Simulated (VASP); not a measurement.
# W2CN4 (Fd-3m) in VASP: notebook

Runs on W2CN4. Level: PBE. Tasks: single point.

All numbers are computed with VASP 6.6.1; they aren't measurements. Logs are shortened: lines on timing, memory, paths and dates and some standing lists are left out, and cuts for length are marked.

## Step 1: The cell of the first run

It takes space group Fd-3m (No. 227, cubic). The conventional cell has a = 8.020 Å, b = 8.020 Å, c = 8.020 Å, α = 90.00°, β = 90.00°, γ = 90.00°. Within 2.9 Å of W (site symmetry -3m) lie 6 N at 2.14 Å and 6 W at 2.84 Å. Within 2.0 Å of C (site symmetry -43m) lie 4 N at 1.52 Å. Within 2.0 Å of N (site symmetry 3m) lie 1 C at 1.52 Å.

## Step 2: Single point, PBE (9.21 Å³/atom)

File INCAR:

```
PREC     = Accurate       # precision mode
ENCUT    = 600            # plane-wave cutoff, eV
EDIFF    = 1E-6           # SCF threshold, eV
ISMEAR   = 0              # smearing method
SIGMA    = 0.1            # smearing width, eV
LREAL    = False          # projectors in reciprocal space
LASPH    = True           # aspherical terms in the spheres
NELM     = 120            # most SCF steps
ALGO     = Normal         # electronic algorithm
ISIF     = 2              # what is computed and relaxed
LWAVE    = False          # write WAVECAR
LCHARG   = False          # write CHGCAR
GGA      = PE             # functional
NBANDS   = 65             # bands
GGA_COMPAT= False
```

File KPOINTS:

```
Automatic mesh
0
Gamma
  8 8 8
```

File POSCAR:

```
W2CN4
1.0
    0.0000000000      4.0101157069      4.0101157069
    4.0101157069      0.0000000000      4.0101157069
    4.0101157069      4.0101157069      0.0000000000
W C N
4 2 8
Direct
    0.6250000000      0.1250000000      0.6250000000
    0.6250000000      0.6250000000      0.1250000000
    0.1250000000      0.6250000000      0.6250000000
    0.6250000000      0.6250000000      0.6250000000
    0.0000000000      0.0000000000      0.0000000000
    0.2500000000      0.2500000000      0.2500000000
    0.8904951592      0.8904951592      0.3285145224
    0.8904951592      0.3285145224      0.8904951592
    0.3285145224      0.8904951592      0.8904951592
    0.8904951592      0.8904951592      0.8904951592
    0.3595048408      0.9214854776      0.3595048408
    0.3595048408      0.3595048408      0.9214854776
    0.3595048408      0.3595048408      0.3595048408
    0.9214854776      0.3595048408      0.3595048408
```

Potentials or basis: VASP PAW PBE potentials, release 64 (W_sv, C, N).

The run is started by

```bash
cat potpaw_PBE.64/W_sv/POTCAR potpaw_PBE.64/C/POTCAR potpaw_PBE.64/N/POTCAR > POTCAR
mpirun -np 1 vasp_std > vasp.out
```

OUTCAR:

```text
PREC = Accurate
   ENCUT = 600
   EDIFF = 1E-6
   ISMEAR = 0
   LREAL = False
   LASPH = True
   NELM = 120
   ISIF = 2
   GGA = PE

 ion  position               nearest neighbor table
   1  0.625  0.125  0.625-   7 2.14  10 2.14  12 2.14  13 2.14   9 2.14  14 2.14   4 2.84   2 2.84
                             2 2.84   3 2.84   4 2.84   3 2.84
   2  0.625  0.625  0.125-   8 2.14   9 2.14  11 2.14  14 2.14  13 2.14  10 2.14   4 2.84   1 2.84
                             3 2.84   4 2.84   1 2.84   3 2.84
   3  0.125  0.625  0.625-   7 2.14  10 2.14  12 2.14  13 2.14   8 2.14  11 2.14   4 2.84   2 2.84
                             1 2.84   1 2.84   2 2.84   4 2.84
   4  0.625  0.625  0.625-   8 2.14   9 2.14  11 2.14  14 2.14  12 2.14   7 2.14   1 2.84   2 2.84
                             3 2.84   2 2.84   1 2.84   3 2.84
   5  0.000  0.000  0.000-   7 1.52   8 1.52   9 1.52  10 1.52
   6  0.250  0.250  0.250-  12 1.52  11 1.52  13 1.52  14 1.52
   7  0.890  0.890  0.329-   5 1.52   3 2.14   1 2.14   4 2.14
   8  0.890  0.329  0.890-   5 1.52   4 2.14   2 2.14   3 2.14
   9  0.329  0.890  0.890-   5 1.52   4 2.14   2 2.14   1 2.14
  10  0.890  0.890  0.890-   5 1.52   3 2.14   1 2.14   2 2.14
  11  0.360  0.921  0.360-   6 1.52   4 2.14   2 2.14   3 2.14
  12  0.360  0.360  0.921-   6 1.52   3 2.14   1 2.14   4 2.14
  13  0.360  0.360  0.360-   6 1.52   3 2.14   1 2.14   2 2.14
  14  0.921  0.360  0.360-   6 1.52   4 2.14   2 2.14   1 2.14

  LATTYP: Found a face centered cubic cell.
 ALAT       =     8.0202314138

  Lattice vectors:

 A1 = (   0.0000000000,   4.0101157069,   4.0101157069)
 A2 = (   4.0101157069,   0.0000000000,   4.0101157069)
 A3 = (   4.0101157069,   4.0101157069,   0.0000000000)

Analysis of symmetry for initial positions (statically):
=====================================================================
 Subroutine PRICEL returns:
 Original cell was already a primitive cell.

 Routine SETGRP: Setting up the symmetry group for a
 face centered cubic supercell.

 Subroutine GETGRP returns: Found 48 space group operations
 (whereof 24 operations were pure point group operations)
 out of a pool of 48 trial point group operations.

The static configuration has the point symmetry T_d .
 The point group associated with its full space group is O_h .

Analysis of symmetry for dynamics (positions and initial velocities):
=====================================================================
 Subroutine PRICEL returns:
 Original cell was already a primitive cell.

 Routine SETGRP: Setting up the symmetry group for a
 face centered cubic supercell.

 Subroutine GETGRP returns: Found 48 space group operations
 (whereof 24 operations were pure point group operations)
 out of a pool of 48 trial point group operations.

The dynamic configuration has the point symmetry T_d .
 The point group associated with its full space group is O_h .

 Subroutine INISYM returns: Found 48 space group operations
 (whereof 24 operations are pure point group operations),
 and found     1 'primitive' translations

----------------------------------------------------------------------------------------

                                     Primitive cell

  volume of cell :     128.9736

  direct lattice vectors                    reciprocal lattice vectors
     0.000000000  4.010115707  4.010115707    -0.124684682  0.124684682  0.124684682
     4.010115707  0.000000000  4.010115707     0.124684682 -0.124684682  0.124684682
     4.010115707  4.010115707  0.000000000     0.124684682  0.124684682 -0.124684682

  length of vectors
     5.671160019  5.671160019  5.671160019     0.215960203  0.215960203  0.215960203

  position of ions in fractional coordinates (direct lattice)
     0.625000000  0.125000000  0.625000000
     0.625000000  0.625000000  0.125000000
     0.125000000  0.625000000  0.625000000
     0.625000000  0.625000000  0.625000000
     0.000000000  0.000000000  0.000000000
     0.250000000  0.250000000  0.250000000
     0.890495159  0.890495159  0.328514522
     0.890495159  0.328514522  0.890495159
     0.328514522  0.890495159  0.890495159
     0.890495159  0.890495159  0.890495159
     0.359504841  0.921485478  0.359504841
     0.359504841  0.359504841  0.921485478
     0.359504841  0.359504841  0.359504841
     0.921485478  0.359504841  0.359504841

  ion indices of the primitive-cell ions
   primitive index   ion index
                 1           1
                 2           2
                 3           3
                 4           4
                 5           5
                 6           6
                 7           7
                 8           8
                 9           9
                10          10
                11          11
                12          12
                13          13
                14          14

----------------------------------------------------------------------------------------

 KPOINTS: Automatic mesh
[... 75 lines left out ...]
  Fermi-wavevector in a.u.,A,eV,Ry     =   1.523769  2.879505 31.590973  2.321871
  Thomas-Fermi vector in A             =   2.632167
   LORBIT       =      0    0 simple, 1 ext, 2 COOP (PROOUT), +10 PAW based schemes
   GGA     = PE    functional components
   LHFCALC =     F    Hartree Fock is set to
   AEXX    =    0.0000 exact exchange contribution
   IVDW    =     0    specifies the selected vdW correction
   LEPSILON=     F    determine dielectric tensor
   LRPA    =     F    only Hartree local field effects (RPA)
 non-spin polarized calculation
 Gauss-broadening in eV      SIGMA  =   0.10
  energy-cutoff  :      600.00
  volume of cell :      128.97
 maximum number of plane-waves:      4336
 NGX is ok and might be reduce to    48

 number of electron     104.0000008 magnetization

 Free energy of the ion-electron system (eV)
  ---------------------------------------------------
  ext. energy  EPLUGINS =         0.00000000
  ---------------------------------------------------
  free energy    TOTEN  =      -136.62473153 eV

  energy without entropy =     -136.59901745  energy(sigma->0) =     -136.61187449

 E-fermi :   9.3841     XC(G=0): -13.0030

 val. band max:        9.3759882234   @ k =  -0.3750   0.1250   0.0000
 cond. band min:       9.3969882047   @ k =   0.5000   0.2500   0.1250
 fundamental gap:      0.0209999813
 Fermi energy:         9.3840927125

 k-point     1 :       0.0000    0.0000    0.0000
  band No.  band energies     occupation
      1     -65.4095      2.00000
      2     -65.3289      2.00000
      3     -65.3289      2.00000
      4     -65.3289      2.00000
      5     -30.5027      2.00000
      6     -29.9245      2.00000
[... 56 lines left out ...]
     63      13.8642      0.00000
     64      15.6687      0.00000

 k-point     2 :       0.1250    0.0000    0.0000
  band No.  band energies     occupation
      1     -65.4073      2.00000
      2     -65.3312      2.00000
      3     -65.3289      2.00000
      4     -65.3289      2.00000
      5     -30.4771      2.00000
      6     -29.9186      2.00000
[... 56 lines left out ...]
     63      13.8814      0.00000
     64      15.3952      0.00000

 k-point     3 :       0.2500    0.0000    0.0000
  band No.  band energies     occupation
      1     -65.4011      2.00000
      2     -65.3374      2.00000
      3     -65.3289      2.00000
      4     -65.3289      2.00000
      5     -30.4105      2.00000
      6     -29.8969      2.00000
[... 1396 lines left out ...]
     63      14.0262      0.00000
     64      14.6068      0.00000

 k-point    24 :      -0.3750    0.2500    0.1250
  band No.  band energies     occupation
      1     -65.3836      2.00000
      2     -65.3551      2.00000
      3     -65.3289      2.00000
      4     -65.3289      2.00000
      5     -30.2316      2.00000
      6     -29.9164      2.00000
[... 56 lines left out ...]
     63      14.1655      0.00000
     64      14.3887      0.00000

 [... further k-points ...]

 [bands above 64 left out]

------------------------ aborting loop because EDIFF is reached ----------------------------------------

  FORCE on cell =-STRESS in cart. coord.  units (eV):
  Direction    XX          YY          ZZ          XY          YZ          ZX
  --------------------------------------------------------------------------------------
  -------------------------------------------------------------------------------------
  Total       -7.5460036     -7.5460036     -7.5460036      0.0000000     -0.0000000      0.0000000
  in kB      -93.7404177    -93.7404177    -93.7404177      0.0000000     -0.0000000      0.0000000
  external PRESSURE =     -93.7404177 kB  Pullay stress =       0.0000000 kB

 VOLUME and BASIS-vectors are now :
 -----------------------------------------------------------------------------
  energy-cutoff  :      600.00
  volume of cell :      128.97
      direct lattice vectors                 reciprocal lattice vectors
     0.000000000  4.010115707  4.010115707    -0.124684682  0.124684682  0.124684682
     4.010115707  0.000000000  4.010115707     0.124684682 -0.124684682  0.124684682
     4.010115707  4.010115707  0.000000000     0.124684682  0.124684682 -0.124684682

 POSITION                                       TOTAL-FORCE (eV/Angst)
 -----------------------------------------------------------------------------------
      3.00759      5.01264      3.00759         0.000000      0.000000      0.000000
      3.00759      3.00759      5.01264         0.000000      0.000000      0.000000
      5.01264      3.00759      3.00759         0.000000      0.000000      0.000000
      5.01264      5.01264      5.01264         0.000000      0.000000      0.000000
      0.00000      0.00000      0.00000         0.000000      0.000000      0.000000
      2.00506      2.00506      2.00506         0.000000      0.000000      0.000000
      4.88837      4.88837      7.14198        -0.029497     -0.029497      0.029497
      4.88837      7.14198      4.88837        -0.029497      0.029497     -0.029497
      7.14198      4.88837      4.88837         0.029497     -0.029497     -0.029497
      7.14198      7.14198      7.14198         0.029497      0.029497      0.029497
      5.13692      2.88331      5.13692         0.029497     -0.029497      0.029497
      5.13692      5.13692      2.88331         0.029497      0.029497     -0.029497
      2.88331      2.88331      2.88331        -0.029497     -0.029497     -0.029497
      2.88331      5.13692      5.13692        -0.029497      0.029497      0.029497
 -----------------------------------------------------------------------------------
    total drift:                                0.000000      0.000000      0.000000

  FREE ENERGIE OF THE ION-ELECTRON SYSTEM (eV)
  ---------------------------------------------------
  free  energy   TOTEN  =      -136.6247315337 eV

  energy  without entropy=     -136.5990174522  energy(sigma->0) =     -136.61187449
```

It took 11 min on 1 thread of Oxide Virtual Turin-like, shared host; peak memory 0.42 GiB.

Results:

| Property | Result |
| --- | --- |
| Free energy | -136.6247 eV |
| Pressure | -9.4 GPa |
| Largest force | 0.051 eV/Å |
| Band gap on the k mesh | zero (bands 52 and 53 overlap by 1.52 eV) |

Forces on the atoms (eV/Å):
```
W    0.000  0.000  0.000
W    0.000  0.000  0.000
W    0.000  0.000  0.000
W    0.000  0.000  0.000
C    0.000  0.000  0.000
C    0.000  0.000  0.000
N   -0.029 -0.029  0.029
N   -0.029  0.029 -0.029
N    0.029 -0.029 -0.029
N    0.029  0.029  0.029
N    0.029 -0.029  0.029
N    0.029  0.029 -0.029
N   -0.029 -0.029 -0.029
N   -0.029  0.029  0.029
```

Levels at points of the mesh, in eV from the Fermi level:
| k point | band 48 | band 49 | band 50 | band 51 | band 52 | band 53 | band 54 | band 55 | band 56 | band 57 |
| --- | --- | --- | --- | --- | --- | --- | --- | --- | --- | --- |
| (0.00, 0.00, 0.00) | -1.88 | -1.06 | -1.06 | -1.06 | -1.00 | -1.00 | -1.00 | 3.42 | 3.42 | 3.42 |
| (0.50, 0.00, 0.00) | -1.64 | -1.10 | -0.45 | -0.45 | -0.43 | 0.36 | 0.50 | 0.50 | 0.91 | 0.91 |
| (0.50, 0.50, 0.00) | -2.63 | -2.29 | -2.29 | 0.42 | 0.42 | 1.18 | 1.18 | 1.22 | 1.22 | 2.04 |

Caveat: the cell stands under tension; spin-orbit coupling is left out, which moves the levels of the heavy elements.

## Step 3: Single point, PBE (9.48 Å³/atom)

This run uses another cell than the first one, of 9.48 Å³/atom.

File INCAR:

```
SYSTEM = W2CN4
ALGO     = Normal         ! electronic algorithm
EDIFF    = 1E-6           ! SCF threshold, eV
ENCUT    = 600            ! plane-wave cutoff, eV
GGA      = PE             ! functional
GGA_COMPAT= .FALSE.      
ISIF     = 2              ! what is computed and relaxed
ISMEAR   = 0              ! smearing method
LASPH    = .TRUE.         ! aspherical terms in the spheres
LCHARG   = .FALSE.        ! write CHGCAR
LREAL    = .FALSE.        ! projectors in reciprocal space
LWAVE    = .FALSE.        ! write WAVECAR
NBANDS   = 65             ! bands
NELM     = 120            ! most SCF steps
PREC     = Accurate       ! precision mode
SIGMA    = 0.1            ! smearing width, eV
```

File KPOINTS:

```
k-points
0
G
  8 8 8
  0 0 0
```

File POSCAR:

```
W2CN4
1.0
    0.0000000000      4.0486768773      4.0486768773
    4.0486768773      0.0000000000      4.0486768773
    4.0486768773      4.0486768773      0.0000000000
W C N
4 2 8
Direct
    0.6250000000      0.1250000000      0.6250000000
    0.6250000000      0.6250000000      0.1250000000
    0.1250000000      0.6250000000      0.6250000000
    0.6250000000      0.6250000000      0.6250000000
    0.0000000000      0.0000000000      0.0000000000
    0.2500000000      0.2500000000      0.2500000000
    0.8902217486      0.8902217486      0.3293347542
    0.8902217486      0.3293347542      0.8902217486
    0.3293347542      0.8902217486      0.8902217486
    0.8902217486      0.8902217486      0.8902217486
    0.3597782514      0.9206652458      0.3597782514
    0.3597782514      0.3597782514      0.9206652458
    0.3597782514      0.3597782514      0.3597782514
    0.9206652458      0.3597782514      0.3597782514
```

Potentials or basis: VASP PAW PBE potentials, release 64 (W_sv, C, N).

The run is started by

```bash
cat potpaw_PBE.64/W_sv/POTCAR potpaw_PBE.64/C/POTCAR potpaw_PBE.64/N/POTCAR > POTCAR
mpirun -np 1 vasp_std > vasp.out
```

Run time: 11 min. Hardware: 1 thread of Oxide Virtual Turin-like, shared host; peak memory 0.43 GiB.

The run converged. Its results:

```
Free energy            : -136.3054 eV
Pressure               : -18.2 GPa
Largest force          : 0.050 eV/Å
Band gap on the k mesh : zero (bands 52 and 53 overlap by 1.48 eV)
```

Forces in eV/Å, atoms in the order of the input:
```
W    0.000  0.000  0.000
W    0.000  0.000  0.000
W    0.000  0.000  0.000
W    0.000  0.000  0.000
C    0.000  0.000  0.000
C    0.000  0.000  0.000
N   -0.029 -0.029  0.029
N   -0.029  0.029 -0.029
N    0.029 -0.029 -0.029
N    0.029  0.029  0.029
N    0.029 -0.029  0.029
N    0.029  0.029 -0.029
N   -0.029 -0.029 -0.029
N   -0.029  0.029  0.029
```

Levels at points of the mesh, in eV from the Fermi level:
```tsv
k point	band 48	band 49	band 50	band 51	band 52	band 53	band 54	band 55	band 56	band 57
(0.00, 0.00, 0.00)	-1.84	-1.02	-1.02	-1.02	-0.98	-0.98	-0.98	3.22	3.29	3.29
(0.50, 0.00, 0.00)	-1.60	-1.10	-0.45	-0.44	-0.44	0.31	0.50	0.50	0.87	0.87
(0.50, 0.50, 0.00)	-2.58	-2.24	-2.24	0.42	0.42	1.13	1.13	1.18	1.18	1.98
```

Caveat: the cell stands under tension; spin-orbit coupling is left out, which moves the levels of the heavy elements.

## Step 4: Single point, PBE (9.84 Å³/atom)

This run uses another cell than the first one, of 9.84 Å³/atom.

File INCAR:

```
SYSTEM = W2CN4
PREC = Accurate ; ENCUT = 600
EDIFF = 1E-6 ; ISMEAR = 0
SIGMA = 0.1 ; LREAL = .False.
LASPH = .True. ; NELM = 120
ALGO = Normal ; ISIF = 2
LWAVE = .False. ; LCHARG = .True.
GGA = PE ; LELF = .True.
LVHAR = .True. ; NBANDS = 65
GGA_COMPAT = .False.
```

File KPOINTS:

```
Automatic mesh
0
Gamma
  8 8 8
  0 0 0
```

File POSCAR:

```
W2CN4
1.0
    0.0000000000      4.0989761432      4.0989761432
    4.0989761432      0.0000000000      4.0989761432
    4.0989761432      4.0989761432      0.0000000000
W C N
4 2 8
Direct
    0.6250000000      0.1250000000      0.6250000000
    0.6250000000      0.6250000000      0.1250000000
    0.1250000000      0.6250000000      0.6250000000
    0.6250000000      0.6250000000      0.6250000000
    0.0000000000      0.0000000000      0.0000000000
    0.2500000000      0.2500000000      0.2500000000
    0.8898231528      0.8898231528      0.3305305415
    0.8898231528      0.3305305415      0.8898231528
    0.3305305415      0.8898231528      0.8898231528
    0.8898231528      0.8898231528      0.8898231528
    0.3601768472      0.9194694585      0.3601768472
    0.3601768472      0.3601768472      0.9194694585
    0.3601768472      0.3601768472      0.3601768472
    0.9194694585      0.3601768472      0.3601768472
```

The run is started by

```bash
cat potpaw_PBE.64/W_sv/POTCAR potpaw_PBE.64/C/POTCAR potpaw_PBE.64/N/POTCAR > POTCAR
mpirun -np 1 vasp_std > vasp.out
```

Wall time 12 min (1 thread of Oxide Virtual Turin-like, shared host); peak memory 0.43 GiB.

It converged, with:

```yaml
Free_energy: -135.5864 eV
Pressure: -28.0 GPa
Largest_force: 0.049 eV/Å
Band_gap_on_the_k_mesh: zero (bands 52 and 53 overlap by 1.44 eV)
```

Forces in eV/Å, atoms in the order of the input:
```
W    0.000  0.000  0.000
W    0.000  0.000  0.000
W    0.000  0.000  0.000
W    0.000  0.000  0.000
C    0.000  0.000  0.000
C    0.000  0.000  0.000
N   -0.028 -0.028  0.028
N   -0.028  0.028 -0.028
N    0.028 -0.028 -0.028
N    0.028  0.028  0.028
N    0.028 -0.028  0.028
N    0.028  0.028 -0.028
N   -0.028 -0.028 -0.028
N   -0.028  0.028  0.028
```

Levels at points of the mesh, in eV from the Fermi level:
```tsv
k point	band 50	band 51	band 52	band 53	band 54	band 55
(0.00, 0.00, 0.00)	-0.98	-0.98	-0.95	-0.95	-0.95	2.94
(0.50, 0.00, 0.00)	-0.48	-0.43	-0.43	0.26	0.49	0.49
(0.50, 0.50, 0.00)	-2.18	0.43	0.43	1.06	1.06	1.12
```

Caveat: the cell stands under tension; spin-orbit coupling is left out, which moves the levels of the heavy elements.

## Step 5: The runs side by side

```tsv
cell	gap on the mesh (eV)	pressure (GPa)	largest force (eV/Å)
a = 5.671 Å, angles 60.0°, 14 atoms, atomic positions A	none	-9.4	0.05
a = 5.726 Å, angles 60.0°, 14 atoms, atomic positions B	none	-18.2	0.05
a = 5.797 Å, angles 60.0°, 14 atoms, atomic positions C	none	-28.0	0.05
```

Alike in all rows: task single point; level PBE; potentials or basis VASP PAW PBE potentials, release 64 (W_sv, C, N); no spin polarisation; k mesh 8 × 8 × 8; cutoff (eV) 600; smearing gaussian 0.1 eV.

Caveats: the cell stands under tension; spin-orbit coupling is left out, which moves the levels of the heavy elements.

Total energies depend on the potentials used, so only differences within one code and one set of settings carry meaning.

The gap in the log of VASP goes by the Fermi energy; the results here count the filled bands.